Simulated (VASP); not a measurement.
Crystal: CoSi2.

```xyz
3
Lattice="0.0000 2.6564 2.6564 2.6564 0.0000 2.6564 2.6564 2.6564 0.0000" Properties=species:S:1:pos:R:3 pbc="T T T"
Co    0.0000    0.0000    0.0000
Si    3.9846    3.9846    3.9846
Si    1.3282    1.3282    1.3282
```

| Quantity | Value |
| --- | --- |
| Program | VASP 6.6.1 |
| Task | relaxation of cell and atoms |
| Functional | PBE |
| Potentials or basis | VASP PAW PBE potentials, release 64 (Co, Si) |
| Cutoff | 600 eV |
| k mesh | 13 × 13 × 13 |
| Occupations | methfessel-paxton, width 0.1 eV |
| Spin | no spin polarisation |

At the start: pressure 4.8 GPa; volume 12.50 Å³/atom.

Where does the relaxation end?

Over 7 steps the energy falls by 4.7 meV/atom and the volume is 12.82 Å³/atom (+2.6 %); space group Fm-3m (No. 225, to 0.1 Å) before and after.

Step by step:
```csv
step,energy change (eV),largest force (eV/Å),pressure (GPa),volume (Å³)
1,0.0000,0.0000,4.85,37.49
2,0.0032,0.0000,-4.80,39.58
3,-0.0141,0.0000,0.21,38.46
4,-0.0141,0.0000,-0.17,38.50
5,-0.0141,0.0000,-0.15,38.48
6,-0.0141,0.0000,0.16,38.42
7,-0.0141,0.0000,0.05,38.45
```

Final structure:
```
Co Si
1.0
     0.00000    2.67898    2.67898
     2.67898    0.00000    2.67898
     2.67898    2.67898    0.00000
Co Si
1 2
Direct
  0.00000 0.00000 0.00000
  0.75000 0.75000 0.75000
  0.25000 0.25000 0.25000
```

Caveat: the run has no spin polarisation.

The PBE cell relaxation behind this (3 atoms in its input) took 1.9 min of wall time on one MPI rank of AMD EPYC 9R45 (Zen 5). Launch command: `mpirun -np 1 vasp_std > vasp.out`. The host was shared with other jobs.
